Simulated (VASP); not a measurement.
Input of a VASP 6.6.1 run:

The input INCAR:

```
SYSTEM = Tc
PREC = Accurate
ENCUT = 520
EDIFF = 1E-6
ISMEAR = -1
SIGMA = 0.1
LREAL = Auto
LASPH = .TRUE.
NELM = 80
ALGO = Normal
ISIF = 2
LWAVE = .FALSE.
LCHARG = .TRUE.
GGA = PE
IVDW = 12
LELF = .TRUE.
LVHAR = .TRUE.
NBANDS = 132
```

File KPOINTS:

```
regular mesh
0
G
  3 2 1
  0 0 0
```

File POSCAR:

```
Tc
1.0
    5.4800000000      0.0000000000      0.0000000000
    4.1100000000      7.1187290000      0.0000000000
    0.0000000000      0.0000000000     15.3949600000
Tc
18
Direct
    0.0000000000      0.0000000000      0.0649563234
    0.5000000000      0.0000000000      0.0649563234
    0.0000010184      0.3333319754      0.0649563234
    0.5000010184      0.3333319754      0.0649563234
    0.0000020369      0.6666639508      0.0649563234
    0.5000020369      0.6666639508      0.0649563234
   -0.1605341943      0.2151648138      0.1993379652
    0.3075194327      0.2394388099      0.1974737187
   -0.1915727861      0.5728269752      0.2023844167
    0.3400672406      0.5693993970      0.1972593628
   -0.1954953897      0.8750157507      0.1988118189
    0.3266629584      0.8848630142      0.2001759017
    0.0345312985      0.0161967115      0.3384874011
    0.4970509185      0.0478737145      0.3525374538
   -0.0438510547      0.3667649099      0.3506212423
    0.4789863883      0.4011811659      0.3381626195
   -0.1148404792      0.7180354808      0.3533818860
    0.4707020980      0.6749519472      0.3547654557
```

Potentials or basis: VASP PAW PBE potentials, release 64 (Tc_pv).

Launch:

```sh
$ cat potpaw_PBE.64/Tc_pv/POTCAR > POTCAR
$ mpirun -np 1 vasp_std > vasp.out
```

Q: Estimate the largest force.

A: 3.346 eV/Å.

Q: Predict the band gap on the k mesh.

A: Zero (bands 117 and 118 overlap by 0.37 eV).

Q: What does it give for the dispersion energy per atom?

A: -0.418 eV.

Forces in eV/Å, atoms in the order of the input:
```
Tc  -0.208 -0.152  0.288
Tc  -0.263  0.451  0.101
Tc  -0.226  0.259  0.353
Tc  -0.039  0.049  0.167
Tc  -0.253  0.174  0.011
Tc   0.147  0.272 -0.418
Tc  -0.477  0.606  0.024
Tc   0.644 -0.795  0.430
Tc   0.561 -2.127  0.041
Tc  -1.998 -1.014 -0.238
Tc   2.381  1.998  0.400
Tc   0.054  1.614 -0.196
Tc  -0.328 -0.094  0.187
Tc  -0.245  0.047 -0.848
Tc   0.875 -1.552 -0.586
Tc  -1.882 -2.735  0.418
Tc   0.871  0.405 -0.290
Tc   0.385  2.594  0.154
```

Caveat: the k points lie up to 0.44 Å⁻¹ apart; the atoms stand as in a frame of molecular dynamics; there is no dipole correction, which matters where the two faces differ.

The PBE+D3(BJ) single point behind this (18 atoms in its input) needed 19 min of wall time on one MPI rank of Intel Xeon Platinum 8488C (Sapphire Rapids). The host was shared with other jobs.
